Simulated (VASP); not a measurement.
# SrTiO3 (Pm-3m) in VASP: a series of runs

SrTiO3 is run at these levels: LDA; tasks: single point, relaxation of cell and atoms.

Everything below comes from runs of VASP 6.6.1. Logs are shortened: lines on timing, memory, paths and dates and some standing lists are left out, and cuts for length are marked.

**1. The cell of the first run**

It takes space group Pm-3m (No. 221, cubic). Conventional cell: a = 3.855 Å, b = 3.855 Å, c = 3.855 Å, α = 90.00°, β = 90.00°, γ = 90.00°. Within 3.6 Å of Sr (site symmetry m-3m) lie 12 O at 2.73 Å and 8 Ti at 3.34 Å. Within 2.6 Å of Ti (site symmetry m-3m) lie 6 O at 1.93 Å. O (site symmetry 4/mmm) has 2 Ti at 1.93 Å within 2.6 Å.

**2. Single point, LDA**

Input file INCAR:

```
ALGO = Normal
EDIFF = 1E-6
ENCUT = 600
GGA_COMPAT = False
ISIF = 2
ISMEAR = 0
LASPH = True
LCHARG = False
LREAL = False
LWAVE = False
NBANDS = 28
NELM = 120
PREC = Accurate
SIGMA = 0.02
```

Input file KPOINTS:

```
k-points
0
Gamma
  8 8 8
```

Input file POSCAR:

```
SrTiO3
1.0
    3.8547971447      0.0000000000      0.0000000000
    0.0000000000      3.8547971447      0.0000000000
    0.0000000000      0.0000000000      3.8547971447
Sr Ti O
1 1 3
Direct
    0.0000000000      0.0000000000      0.0000000000
    0.5000000000      0.5000000000      0.5000000000
    0.5000000000      0.5000000000      0.0000000000
    0.0000000000      0.5000000000      0.5000000000
    0.5000000000      0.0000000000      0.5000000000
```

Potentials or basis: VASP PAW LDA potentials, release 64 (Sr_sv, Ti_sv, O).

Started as:

```sh
> cat potpaw_LDA.64/Sr_sv/POTCAR potpaw_LDA.64/Ti_sv/POTCAR potpaw_LDA.64/O/POTCAR > POTCAR
> mpirun -np 1 vasp_std > vasp.out
```

OUTCAR:

```text
EDIFF = 1E-6
   ENCUT = 600
   ISIF = 2
   ISMEAR = 0
   LASPH = True
   LREAL = False
   NELM = 120
   PREC = Accurate

 ion  position               nearest neighbor table
   1  0.000  0.000  0.000-   3 2.73   4 2.73   5 2.73   4 2.73   5 2.73   3 2.73   4 2.73   4 2.73
                             3 2.73   5 2.73   5 2.73   3 2.73   2 3.34   2 3.34   2 3.34   2 3.34
   2  0.500  0.500  0.500-   3 1.93   4 1.93   5 1.93   3 1.93   5 1.93   4 1.93   1 3.34   1 3.34
                             1 3.34   1 3.34   1 3.34   1 3.34   1 3.34   1 3.34
   3  0.500  0.500  0.000-   2 1.93   2 1.93   1 2.73   1 2.73   1 2.73   1 2.73
   4  0.000  0.500  0.500-   2 1.93   2 1.93   1 2.73   1 2.73   1 2.73   1 2.73
   5  0.500  0.000  0.500-   2 1.93   2 1.93   1 2.73   1 2.73   1 2.73   1 2.73

  LATTYP: Found a simple cubic cell.
 ALAT       =     3.8547971447

  Lattice vectors:

 A1 = (   3.8547971447,   0.0000000000,   0.0000000000)
 A2 = (   0.0000000000,   3.8547971447,   0.0000000000)
 A3 = (   0.0000000000,   0.0000000000,   3.8547971447)

Analysis of symmetry for initial positions (statically):
=====================================================================
 Subroutine PRICEL returns:
 Original cell was already a primitive cell.

 Routine SETGRP: Setting up the symmetry group for a
 simple cubic supercell.

 Subroutine GETGRP returns: Found 48 space group operations
 (whereof 48 operations were pure point group operations)
 out of a pool of 48 trial point group operations.

The static configuration has the point symmetry O_h .

Analysis of symmetry for dynamics (positions and initial velocities):
=====================================================================
 Subroutine PRICEL returns:
 Original cell was already a primitive cell.

 Routine SETGRP: Setting up the symmetry group for a
 simple cubic supercell.

 Subroutine GETGRP returns: Found 48 space group operations
 (whereof 48 operations were pure point group operations)
 out of a pool of 48 trial point group operations.

The dynamic configuration has the point symmetry O_h .

 Subroutine INISYM returns: Found 48 space group operations
 (whereof 48 operations are pure point group operations),
 and found     1 'primitive' translations

----------------------------------------------------------------------------------------

                                     Primitive cell

  volume of cell :      57.2802

  direct lattice vectors                    reciprocal lattice vectors
     3.854797145  0.000000000  0.000000000     0.259417023  0.000000000  0.000000000
     0.000000000  3.854797145  0.000000000     0.000000000  0.259417023  0.000000000
[... 98 lines left out ...]
   ISYM   =      2    0-nonsym 1-usesym 2-fastsym
   POTIM  = 0.5000    time-step for ionic-motion
   TEBEG  =    0.0;   TEEND  =   0.0 temperature during run
   PSTRESS=    0.0 pullay stress
   NELECT =      40.0000    total number of electrons
   NUPDOWN=      -1.0000    fix difference up-down
   EMIN   =  10.00;   EMAX   =-10.00  energy-range for DOS
   EFERMI =   0.00;   METHOD = LEGACY
   ISMEAR =     0;   SIGMA  =   0.02  broadening in eV -4-tet -1-fermi 0-gaus
   EFERMI_NEDOS =   21; number of points for ismear=-14 and -15
   IALGO  =     38    algorithm
   IMIX   =      4    mixing-type and parameters
     AMIX     =   0.40;   BMIX     =  1.00
     AMIX_MAG =   1.60;   BMIX_MAG =  1.00
  volume/ion in A,a.u.               =      11.46        77.31
  Fermi-wavevector in a.u.,A,eV,Ry     =   1.452424  2.744683 28.701957  2.109534
  Thomas-Fermi vector in A             =   2.569807
   LORBIT       =      0    0 simple, 1 ext, 2 COOP (PROOUT), +10 PAW based schemes
   GGA     = CA    functional components
   LHFCALC =     F    Hartree Fock is set to
   AEXX    =    0.0000 exact exchange contribution
   IVDW    =     0    specifies the selected vdW correction
   LEPSILON=     F    determine dielectric tensor
   LRPA    =     F    only Hartree local field effects (RPA)
 non-spin polarized calculation
 Gauss-broadening in eV      SIGMA  =   0.02
  energy-cutoff  :      600.00
  volume of cell :       57.28
 maximum number of plane-waves:      1936
 NGX is ok and might be reduce to    32
   NGX = 15   NGY = 15   NGZ = 15

 number of electron      39.9999998 magnetization

 Free energy of the ion-electron system (eV)
  ---------------------------------------------------
  ext. energy  EPLUGINS =         0.00000000
  ---------------------------------------------------
  free energy    TOTEN  =       -44.18352814 eV

  energy without entropy =      -44.18352814  energy(sigma->0) =      -44.18352814

 E-fermi :   4.3579     XC(G=0): -11.9985

 val. band max:        4.2045531893   @ k =   0.5000   0.5000   0.5000
 cond. band min:       6.0207547334   @ k =   0.0000   0.0000   0.0000
 fundamental gap:      1.8162015441
 Fermi energy:         4.3578661630

 k-point     1 :       0.0000    0.0000    0.0000
  band No.  band energies     occupation
      1     -51.3643      2.00000
      2     -28.1762      2.00000
      3     -28.0448      2.00000
      4     -28.0448      2.00000
      5     -28.0448      2.00000
      6     -13.0684      2.00000
[... 733 lines left out ...]
     27      12.7521      0.00000
     28      13.0931      0.00000

 [... further k-points ...]

------------------------ aborting loop because EDIFF is reached ----------------------------------------

  FORCE on cell =-STRESS in cart. coord.  units (eV):
  Direction    XX          YY          ZZ          XY          YZ          ZX
  --------------------------------------------------------------------------------------
  -------------------------------------------------------------------------------------
  Total        0.2810555      0.2810555      0.2810555      0.0000000     -0.0000000     -0.0000000
  in kB        7.8613685      7.8613685      7.8613685      0.0000000     -0.0000000     -0.0000000
  external PRESSURE =       7.8613685 kB  Pullay stress =       0.0000000 kB

 VOLUME and BASIS-vectors are now :
 -----------------------------------------------------------------------------
  energy-cutoff  :      600.00
  volume of cell :       57.28
      direct lattice vectors                 reciprocal lattice vectors
     3.854797145  0.000000000  0.000000000     0.259417023  0.000000000  0.000000000
     0.000000000  3.854797145  0.000000000     0.000000000  0.259417023  0.000000000
     0.000000000  0.000000000  3.854797145     0.000000000  0.000000000  0.259417023

 POSITION                                       TOTAL-FORCE (eV/Angst)
 -----------------------------------------------------------------------------------
      0.00000      0.00000      0.00000         0.000000      0.000000      0.000000
      1.92740      1.92740      1.92740         0.000000      0.000000      0.000000
      1.92740      1.92740      0.00000         0.000000      0.000000      0.000000
      0.00000      1.92740      1.92740         0.000000      0.000000      0.000000
      1.92740      0.00000      1.92740         0.000000      0.000000      0.000000
 -----------------------------------------------------------------------------------
    total drift:                                0.000000     -0.000000     -0.000000

  FREE ENERGIE OF THE ION-ELECTRON SYSTEM (eV)
  ---------------------------------------------------
  free  energy   TOTEN  =       -44.1835281448 eV

  energy  without entropy=      -44.1835281448  energy(sigma->0) =      -44.18352814
```

It took 47 s on 1 thread of Intel Xeon 8481C, shared host; peak memory 0.2 GiB.

Results:

* Free energy: -44.1835 eV
* Pressure: 0.8 GPa
* Band gap on the k mesh: 1.82 eV (least direct gap 2.15 eV)

Levels at points of the mesh, in eV from the valence-band top:
```csv
k point,band 16,band 17,band 18,band 19,band 20,band 21,band 22,band 23,band 24,band 25
"(0.00, 0.00, 0.00)",-1.26,-1.26,-0.33,-0.33,-0.33,1.82,1.82,1.82,4.60,4.60
"(0.50, 0.00, 0.00)",-2.50,-2.50,-2.17,-0.73,-0.73,2.01,3.94,3.94,4.65,6.96
"(0.50, 0.50, 0.00)",-3.08,-1.71,-1.62,-1.62,-0.10,3.95,3.95,4.41,5.67,8.01
"(0.50, 0.50, 0.50)",-3.89,-3.89,0.00,0.00,0.00,4.68,4.68,4.68,7.00,7.00
```

A k mesh can miss the band edges.

**3. Relaxation of cell and atoms, LDA**

This run uses another cell than the first one, of 11.86 Å³/atom.

Input file INCAR:

```
SYSTEM = SrTiO3
PREC     = Accurate       ! precision mode
ENCUT    = 600            ! plane-wave cutoff, eV
EDIFF    = 1E-7           ! SCF threshold, eV
ISMEAR   = 0              ! smearing method
SIGMA    = 0.02           ! smearing width, eV
LREAL    = .False.        ! projectors in reciprocal space
LASPH    = .True.         ! aspherical terms in the spheres
NELM     = 120            ! most SCF steps
ALGO     = Normal         ! electronic algorithm
ISIF     = 3              ! what is computed and relaxed
LWAVE    = .False.        ! write WAVECAR
LCHARG   = .False.        ! write CHGCAR
GGA      = CA             ! functional
IBRION   = 2              ! ionic algorithm
NSW      = 100            ! ionic steps
EDIFFG   = -0.002         ! ionic threshold
GGA_COMPAT= .False.      
NELMIN   = 4
```

Input file KPOINTS:

```
regular mesh
0
Gamma
  8 8 8
  0 0 0
```

POSCAR, as its differences from that of step 2:

```diff
@@ -2,5 +2,5 @@
 1.0
-    3.8547971447      0.0000000000      0.0000000000
-    0.0000000000      3.8547971447      0.0000000000
-    0.0000000000      0.0000000000      3.8547971447
+    3.9000000000      0.0000000000      0.0000000000
+    0.0000000000      3.9000000000      0.0000000000
+    0.0000000000      0.0000000000      3.9000000000
 Sr Ti O
```

Potentials or basis: VASP PAW LDA potentials, release 64 (Sr_sv, Ti_sv, O).

Started as:

```sh
> cat potpaw_LDA.64/Sr_sv/POTCAR potpaw_LDA.64/Ti_sv/POTCAR potpaw_LDA.64/O/POTCAR > POTCAR
> mpirun -np 1 vasp_std > vasp.out
```

Wall time 3.6 min (1 thread of Intel Xeon 8481C, shared host); peak memory 0.21 GiB.

The run converged. Its results:

| Item | Value |
| --- | --- |
| Free energy | -44.1892 eV |
| Relaxed volume | 11.50 Å³/atom |
| Relaxed cell | a = 3.859 Å, b = 3.859 Å, c = 3.859 Å, α = 90.00°, β = 90.00°, γ = 90.00° |
| Space group after relaxing (to 0.1 Å) | Pm-3m (No. 221) |
| Energy gained by relaxing | 6.8 meV/atom |
| Ionic steps | 7 |
| Pressure after relaxing | 0.0 GPa |
| Band gap on the k mesh | 1.81 eV (least direct gap 2.15 eV) |

Step by step:
| step | energy change (eV) | largest force (eV/Å) | pressure (GPa) | volume (Å³) |
| --- | --- | --- | --- | --- |
| 1 | 0.0000 | 0.0000 | -5.84 | 59.32 |
| 2 | 0.0038 | 0.0000 | 6.87 | 55.68 |
| 3 | -0.0342 | 0.0000 | -0.04 | 57.51 |
| 4 | -0.0342 | 0.0000 | 0.08 | 57.47 |
| 5 | -0.0342 | 0.0000 | -0.07 | 57.51 |
| 6 | -0.0342 | 0.0000 | -0.03 | 57.50 |
| 7 | -0.0342 | 0.0000 | 0.00 | 57.49 |

Final structure:
```yaml
crystal:
  lattice:
    - [3.85949, 0.00000, 0.00000]
    - [0.00000, 3.85949, 0.00000]
    - [0.00000, 0.00000, 3.85949]
  atoms:
    - { symbol: Sr, position: [0.00000, 0.00000, 0.00000] }
    - { symbol: Ti, position: [0.50000, 0.50000, 0.50000] }
    - { symbol: O, position: [0.50000, 0.50000, 0.00000] }
    - { symbol: O, position: [0.00000, 0.50000, 0.50000] }
    - { symbol: O, position: [0.50000, 0.00000, 0.50000] }
```

Levels at points of the mesh, in eV from the valence-band top:
```tsv
k point	band 16	band 17	band 18	band 19	band 20	band 21	band 22	band 23	band 24
(0.00, 0.00, 0.00)	-1.25	-1.25	-0.34	-0.34	-0.34	1.81	1.81	1.81	4.58
(0.50, 0.00, 0.00)	-2.49	-2.49	-2.16	-0.73	-0.73	2.01	3.92	3.92	4.62
(0.50, 0.50, 0.00)	-3.06	-1.71	-1.62	-1.62	-0.10	3.93	3.93	4.39	5.64
(0.50, 0.50, 0.50)	-3.88	-3.88	0.00	0.00	0.00	4.65	4.65	4.65	6.98
```

A k mesh can miss the band edges.
